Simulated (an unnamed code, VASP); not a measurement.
One calculation of Pb, two programs

```
Pb
1.0
    -1.55008    1.55008    1.46616
     1.55008   -1.55008    1.46616
     1.55008    1.55008   -1.46616
Pb
1
Cartesian
  0.0000 0.0000 0.0000
```

Alike in both runs: task relaxation of cell and atoms; functional r2SCAN; k mesh 10 × 10 × 10; occupations gaussian, width 0.1 eV; no spin polarisation.

|  | VASP | unnamed code |
| --- | --- | --- |
| version | VASP 6.6.1 | unnamed code |
| potentials or method | VASP PAW PBE potentials, release 64 (Pb_d), cutoff 600 eV | scalar-relativistic, plane waves, PAW |
| valence electrons in the cell | 14 | 14 |

VASP gave:

* gap on the k mesh at the Fermi level, each at its own relaxed structure (eV): none
* relaxed volume (Å³/atom): 31.09
* relaxed cell length with the largest relative difference (Å): 3.454

Q: Which values does the unnamed code return?

A: gap on the k mesh at the Fermi level, each at its own relaxed structure (eV): none; relaxed volume (Å³/atom): 31.26; relaxed cell length with the largest relative difference (Å): 3.463.

VASP's potentials were made for PBE, not for r2SCAN. A gap of «none» marks a metal or a gap that the smearing closes.

Spin-orbit coupling is off throughout. Noted on VASP's run: the volume moved by over 15 %.

Time and hardware:

|  | VASP | unnamed code |
| --- | --- | --- |
| wall time | not given | 59 s |
| run on | 1 core | 1 thread |
| processor | Intel Xeon 8259CL | Arm Neoverse V2 |
| launch command | `mpirun -np 1 vasp_std > vasp.out` | `dft run input.yaml --threads 1 --pin off --max-ram 2560MiB --backend cpu --events-out ev --progress --plain --runs-dir out` |

Each time is that of a single run on a host shared with other jobs, which can slow it. The unnamed code's time covers its whole relaxation, of 17 steps. The unnamed code was a development build. These times show the scale of the cost.
